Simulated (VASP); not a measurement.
# GaMo (I4/mmm) in VASP: relaxation of cell and atoms with PBE

Aim: the relaxation of cell and atoms of GaMo with PBE.

All numbers are computed with VASP 6.6.1; they aren't measurements. Logs are shortened: lines on timing, memory, paths and dates and some standing lists are left out, and cuts for length are marked.

## Step 1: The cell of the first run

It takes space group I4/mmm (No. 139, tetragonal). Conventional cell: a = 3.696 Å, b = 3.696 Å, c = 6.183 Å, α = 90.00°, β = 90.00°, γ = 90.00°. Within 3.4 Å of Ga (site symmetry 4/mmm) lie 6 Mo at 2.61 to 3.09 Å. Mo (site symmetry 4/mmm) has 6 Ga at 2.61 to 3.09 Å within 3.4 Å.

The cell was generated, and may not be a known phase.

## Step 2: Relaxation of cell and atoms, PBE

Input file INCAR:

```
PREC = Accurate ; ENCUT = 600
EDIFF = 1E-7 ; ISMEAR = 0
SIGMA = 0.2 ; LREAL = F
LASPH = T ; NELM = 80
ALGO = Normal ; ISIF = 3
LWAVE = F ; LCHARG = F
GGA = PE ; IBRION = 2
NSW = 36 ; EDIFFG = -0.08
```

Input file KPOINTS:

```
Automatic mesh
0
Gamma
  7 7 7
```

Input file POSCAR:

```
GaMo
1.0
   -1.8478274600      1.8478274600      3.0913480500
    1.8478274600     -1.8478274600      3.0913480500
    1.8478274600      1.8478274600     -3.0913480500
Ga Mo
1 1
Direct
    0.5000000000      0.5000000000      0.0000000000
    0.0000000000      0.0000000000      0.0000000000
```

Potentials or basis: VASP PAW PBE potentials, release 64 (Ga_d, Mo_sv).

Run with:

```sh
> cat potpaw_PBE.64/Ga_d/POTCAR potpaw_PBE.64/Mo_sv/POTCAR > POTCAR
> mpirun -np 1 vasp_std > vasp.out
```

OUTCAR:

```text
PREC = Accurate
   ENCUT = 600
   EDIFF = 1E-7
   ISMEAR = 0
   LREAL = F
   LASPH = T
   NELM = 80
   ISIF = 3
   GGA = PE
   IBRION = 2
   NSW = 36
   EDIFFG = -0.08

 ion  position               nearest neighbor table
   1  0.500  0.500  0.000-   2 2.61   2 2.61   2 2.61   2 2.61   2 3.09   2 3.09
   2  0.000  0.000  0.000-   1 2.61   1 2.61   1 2.61   1 2.61   1 3.09   1 3.09

  LATTYP: Found a body centered tetragonal cell.
 ALAT       =     3.6956549200
 C/A-ratio  =     1.6729635839

  Lattice vectors:

 A1 = (  -1.8478274600,   1.8478274600,   3.0913480500)
 A2 = (   1.8478274600,  -1.8478274600,   3.0913480500)
 A3 = (   1.8478274600,   1.8478274600,  -3.0913480500)

Analysis of symmetry for initial positions (statically):
=====================================================================
 Subroutine PRICEL returns:
 Original cell was already a primitive cell.

 Routine SETGRP: Setting up the symmetry group for a
 body centered tetragonal supercell.

 Subroutine GETGRP returns: Found 16 space group operations
 (whereof 16 operations were pure point group operations)
 out of a pool of 16 trial point group operations.

The static configuration has the point symmetry D_4h.

Analysis of symmetry for dynamics (positions and initial velocities):
=====================================================================
 Subroutine PRICEL returns:
 Original cell was already a primitive cell.

 Routine SETGRP: Setting up the symmetry group for a
 body centered tetragonal supercell.

 Subroutine GETGRP returns: Found 16 space group operations
 (whereof 16 operations were pure point group operations)
 out of a pool of 16 trial point group operations.

The dynamic configuration has the point symmetry D_4h.

 Subroutine INISYM returns: Found 16 space group operations
 (whereof 16 operations are pure point group operations),
 and found     1 'primitive' translations

----------------------------------------------------------------------------------------

                                     Primitive cell

  volume of cell :      42.2212

  direct lattice vectors                    reciprocal lattice vectors
    -1.847827460  1.847827460  3.091348050     0.000000000  0.270588034  0.161741736
     1.847827460 -1.847827460  3.091348050     0.270588034  0.000000000  0.161741736
     1.847827460  1.847827460 -3.091348050     0.270588034  0.270588034  0.000000000

  length of vectors
     4.047884066  4.047884066  4.047884066     0.315243197  0.315243197  0.382669268

  position of ions in fractional coordinates (direct lattice)
     0.500000000  0.500000000  0.000000000
     0.000000000  0.000000000  0.000000000

  ion indices of the primitive-cell ions
   primitive index   ion index
                 1           1
                 2           2

----------------------------------------------------------------------------------------

 KPOINTS: Automatic mesh

Automatic generation of k-mesh.
 Grid dimensions read from file:
 generate k-points for:    7    7    7

 Generating k-lattice:

  Cartesian coordinates                     Fractional coordinates (reciprocal lattice)
     0.000000000  0.038655433  0.023105962     0.142857143  0.000000000  0.000000000
     0.038655433  0.000000000  0.023105962     0.000000000  0.142857143  0.000000000
     0.038655433  0.038655433  0.000000000     0.000000000  0.000000000  0.142857143

  Length of vectors
     0.045034742  0.045034742  0.054667038

  Shift w.r.t. Gamma in fractional coordinates (k-lattice)
     0.000000000  0.000000000  0.000000000

 Subroutine IBZKPT returns following result:
 ===========================================

 Found     40 irreducible k-points:

 Following reciprocal coordinates:
            Coordinates               Weight
  0.000000  0.000000  0.000000      1.000000
  0.142857  0.000000  0.000000      8.000000
  0.285714  0.000000 -0.000000      8.000000
  0.428571  0.000000 -0.000000      8.000000
  0.142857  0.142857  0.000000      8.000000
  0.285714  0.142857  0.000000     16.000000
[... 16 lines left out ...]
 -0.142857  0.285714  0.142857      8.000000
 -0.428571  0.428571  0.142857      8.000000
 [... further k-points ...]
   k-points           NKPTS =     40   k-points in BZ     NKDIM =     40   number of bands    NBANDS=     17
   number of dos      NEDOS =    301   number of ions     NIONS =      2
   total plane-waves  NPLWV =  32768
   dimension x,y,z NGX =    32 NGY =   32 NGZ =   32
   dimension x,y,z NGXF=    64 NGYF=   64 NGZF=   64
   ions per type =               1   1
   NGX,Y,Z   is equivalent  to a cutoff of  13.14, 13.14, 13.14 a.u.
   NGXF,Y,Z  is equivalent  to a cutoff of  26.28, 26.28, 26.28 a.u.
 SYSTEM =  unknown system
   PREC   = accura    normal or accurate (medium, high low for compatibility)
   ISTART =      0    job   : 0-new  1-cont  2-samecut
   ICHARG =      2    charge: 1-file 2-atom 10-const
   ISPIN  =      1    spin polarized calculation?
   LNONCOLLINEAR =      F non collinear calculations
   LSORBIT =      F    spin-orbit coupling
   LASPH  =      T    aspherical Exc in radial PAW
   ENCUT  =  600.0 eV  44.10 Ry    6.64 a.u.   8.08  8.08  8.08*2*pi/ulx,y,z
   NELM   =     80;   NELMIN=  2; NELMDL= -5     # of ELM steps
   EDIFF  = 0.1E-06   stopping-criterion for ELM
   LREAL  =      F    real-space projection
   EDIFFG = -.8E-01   stopping-criterion for IOM
   NSW    =     36    number of steps for IOM
   IBRION =      2    ionic relax: 0-MD 1-quasi-New 2-CG
   NFREE  =      1    steps in history (QN), initial steepest desc. (CG)
   ISIF   =      3    stress and relaxation
   ISYM   =      2    0-nonsym 1-usesym 2-fastsym
   POTIM  = 0.5000    time-step for ionic-motion
   TEBEG  =    0.0;   TEEND  =   0.0 temperature during run
   PSTRESS=    0.0 pullay stress
   NELECT =      27.0000    total number of electrons
   NUPDOWN=      -1.0000    fix difference up-down
   EMIN   =  10.00;   EMAX   =-10.00  energy-range for DOS
   EFERMI =   0.00;   METHOD = LEGACY
   ISMEAR =     0;   SIGMA  =   0.20  broadening in eV -4-tet -1-fermi 0-gaus
   EFERMI_NEDOS =   21; number of points for ismear=-14 and -15
   IALGO  =     38    algorithm
   IMIX   =      4    mixing-type and parameters
     AMIX     =   0.40;   BMIX     =  1.00
     AMIX_MAG =   1.60;   BMIX_MAG =  1.00
  volume/ion in A,a.u.               =      21.11       142.46
  Fermi-wavevector in a.u.,A,eV,Ry     =   1.410433  2.665332 27.066365  1.989322
  Thomas-Fermi vector in A             =   2.532387
   LORBIT       =      0    0 simple, 1 ext, 2 COOP (PROOUT), +10 PAW based schemes
   GGA     = PE    functional components
   LHFCALC =     F    Hartree Fock is set to
   AEXX    =    0.0000 exact exchange contribution
   IVDW    =     0    specifies the selected vdW correction
   LEPSILON=     F    determine dielectric tensor
   LRPA    =     F    only Hartree local field effects (RPA)
 conjugate gradient relaxation of ions
 non-spin polarized calculation
 Gauss-broadening in eV      SIGMA  =   0.20
  energy-cutoff  :      600.00
  volume of cell :       42.22
 maximum number of plane-waves:      1440
   NGX = 17   NGY = 17   NGZ = 17

--------------------------------------- Ionic step        1  -------------------------------------------

 number of electron      26.9999996 magnetization

 Free energy of the ion-electron system (eV)
  ---------------------------------------------------
  ext. energy  EPLUGINS =         0.00000000
  ---------------------------------------------------
  free energy    TOTEN  =       -11.99525967 eV

  energy without entropy =      -11.93815852  energy(sigma->0) =      -11.96670909

------------------------ aborting loop because EDIFF is reached ----------------------------------------

  FORCE on cell =-STRESS in cart. coord.  units (eV):
  Direction    XX          YY          ZZ          XY          YZ          ZX
  --------------------------------------------------------------------------------------
  -------------------------------------------------------------------------------------
  Total       -2.5726324     -2.5726324     -6.3711007      0.0000000      0.0000000      0.0000000
  in kB      -97.6242221    -97.6242221   -241.7654979      0.0000000      0.0000000      0.0000000
  external PRESSURE =    -145.6713140 kB  Pullay stress =       0.0000000 kB
[... 89 lines left out ...]
  FREE ENERGIE OF THE ION-ELECTRON SYSTEM (eV)
  ---------------------------------------------------
  free  energy   TOTEN  =       -12.6907596729 eV

  energy  without entropy=      -12.6545854386  energy(sigma->0) =      -12.67267256

[... ionic steps 4 to 7 ...]

--------------------------------------- Ionic step        8  -------------------------------------------

 number of electron      27.0000005 magnetization

------------------------ aborting loop because EDIFF is reached ----------------------------------------

  FORCE on cell =-STRESS in cart. coord.  units (eV):
  Direction    XX          YY          ZZ          XY          YZ          ZX
  --------------------------------------------------------------------------------------
  -------------------------------------------------------------------------------------
  Total        0.1233847      0.1233847     -0.3375726      0.0000000      0.0000000      0.0000000
  in kB        5.8487288      5.8487288    -16.0017422      0.0000000      0.0000000      0.0000000
  external PRESSURE =      -1.4347615 kB  Pullay stress =       0.0000000 kB
[... 57 lines left out ...]
  energy  without entropy=      -12.8224037806  energy(sigma->0) =      -12.84234458

--------------------------------------- Ionic step       10  -------------------------------------------

 number of electron      27.0000004 magnetization

 Free energy of the ion-electron system (eV)
  ---------------------------------------------------
  ext. energy  EPLUGINS =         0.00000000
  ---------------------------------------------------
  free energy    TOTEN  =       -12.86321978 eV

  energy without entropy =      -12.82333297  energy(sigma->0) =      -12.84327637

 E-fermi :   8.7547     XC(G=0): -12.2015

 val. band max:        8.7530683655   @ k =  -0.2857  -0.4286   0.2857
 cond. band min:       8.7624920852   @ k =  -0.4286   0.2857   0.0000
 fundamental gap:      0.0094237197
 Fermi energy:         8.7547117448

 k-point     1 :       0.0000    0.0000    0.0000
  band No.  band energies     occupation
      1     -52.3321      2.00000
      2     -26.3974      2.00000
      3     -26.3974      2.00000
      4     -26.3969      2.00000
      5      -5.9280      2.00000
      6      -5.9261      2.00000
[... 9 lines left out ...]
     16      13.9015      0.00000
     17      13.9100      0.00000
[... 443 lines left out ...]
      1     -52.3201      2.00000
      2     -26.4948      2.00000
      3     -26.4521      2.00000
      4     -26.4412      2.00000
      5      -5.8836      2.00000
      6      -5.8494      2.00000
[... 9 lines left out ...]
     16      11.1691      0.00000
     17      11.3054      0.00000

 [... further k-points ...]

------------------------ aborting loop because EDIFF is reached ----------------------------------------

  FORCE on cell =-STRESS in cart. coord.  units (eV):
  Direction    XX          YY          ZZ          XY          YZ          ZX
  --------------------------------------------------------------------------------------
  -------------------------------------------------------------------------------------
  Total       -0.0086404     -0.0086404      0.1245333      0.0000000      0.0000000      0.0000000
  in kB       -0.4104097     -0.4104097      5.9152265      0.0000000      0.0000000      0.0000000
  external PRESSURE =       1.6981357 kB  Pullay stress =       0.0000000 kB
[... 17 lines left out ...]
  FREE ENERGIE OF THE ION-ELECTRON SYSTEM (eV)
  ---------------------------------------------------
  free  energy   TOTEN  =       -12.8632197835 eV

  energy  without entropy=      -12.8233329655  energy(sigma->0) =      -12.84327637

 reached required accuracy - stopping structural energy minimisation
```

It took 3 min on 1 thread of Intel Xeon 8481C, shared host; peak memory 0.22 GiB.

Results:

| Quantity | Value |
| --- | --- |
| Free energy | -12.8632 eV |
| Relaxed volume | 16.87 Å³/atom |
| Relaxed cell | a = 3.626 Å, b = 3.626 Å, c = 3.626 Å, α = 119.94°, β = 119.94°, γ = 90.10° |
| Space group after relaxing (to 0.1 Å) | Fm-3m (No. 225) |
| Energy gained by relaxing | 434.0 meV/atom |
| Ionic steps | 10 |
| Pressure after relaxing | 0.2 GPa |
| Band gap on the k mesh | zero (an odd number of electrons rules out a gap without spin polarisation) |

Stress tensor (GPa, compression positive):
```
-0.04  0.00  0.00
 0.00 -0.04  0.00
 0.00  0.00  0.59
```

The path:
| step | energy change (eV) | largest force (eV/Å) | pressure (GPa) | volume (Å³) |
| --- | --- | --- | --- | --- |
| 1 | 0.0000 | 0.0000 | -14.57 | 42.22 |
| 2 | -0.6648 | 0.0000 | 14.17 | 31.44 |
| 3 | -0.6955 | 0.0000 | 6.38 | 32.94 |
| 4 | -0.3359 | 0.0000 | 20.90 | 30.99 |
| 5 | -0.8312 | 0.0000 | 7.29 | 32.31 |
| 6 | -0.8321 | 0.0000 | 7.51 | 32.26 |
| 7 | -0.8324 | 0.0000 | -6.42 | 35.45 |
| 8 | -0.8670 | 0.0000 | -0.14 | 33.80 |
| 9 | -0.8670 | 0.0000 | 0.00 | 33.77 |
| 10 | -0.8680 | 0.0000 | 0.17 | 33.73 |

Final structure:
```
Ga Mo
1.0
    -1.81441    1.81441    2.56150
     1.81441   -1.81441    2.56150
     1.81441    1.81441   -2.56150
Ga Mo
1 1
Direct
  0.50000 0.50000 0.00000
  0.00000 0.00000 0.00000
```

Levels at points of the mesh, in eV from the Fermi level:
| k point | band 9 | band 10 | band 11 | band 12 | band 13 | band 14 | band 15 | band 16 | band 17 |
| --- | --- | --- | --- | --- | --- | --- | --- | --- | --- |
| (0.00, 0.00, 0.00) | -14.57 | -9.76 | -1.15 | -1.15 | -1.14 | -0.38 | -0.37 | 5.15 | 5.16 |

Caveat: the volume moved by over 15 % at a fixed basis, so the end points are rough.
